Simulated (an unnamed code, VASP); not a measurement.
Two plane-wave programs on BN

```
CELL_PARAMETERS angstrom
1.24430 0.71840 3.22432
-1.24430 0.71840 3.22432
0.00000 -1.43680 3.22432
ATOMIC_POSITIONS crystal
B 0.99974 0.99974 0.99974
N 0.33269 0.33269 0.33269
```

Alike in both runs: functional LDA; k mesh 12 × 12 × 12; no spin polarisation.

The unnamed code relaxed the structure, and its values are those at the end. VASP's run is a single point on that final structure, the one shown.

```csv
,VASP,unnamed code
version,VASP 6.6.1,unnamed code
potentials or method,"VASP PAW LDA potentials, release 64 (B, N)","scalar-relativistic, plane waves, PAW"
plane-wave cutoff (eV),600,420
occupations,"gaussian, width 0.01 eV",fixed
valence electrons in the cell,8,8
```

The unnamed code gave:

```
pressure (GPa) : 0.0
```

Task: What did VASP give for the same quantities?

Result: Pressure (GPa): 0.3.

LDA's correlation is that of Perdew and Zunger in VASP and of Perdew and Wang (1992) in the unnamed code.

Time and hardware:

- unnamed code: 24 s of wall time on 1 thread of an Intel Xeon at 2.3 GHz, started by `dft run input.yaml --threads 1 --pin off --max-ram 8192MiB --backend cpu --events-out ev --progress --plain --runs-dir out`.

Each time is that of a single run on a shared host, so it is rough. The unnamed code's time covers its whole relaxation, of 14 steps. The unnamed code was a development build. These times show the scale of the cost.
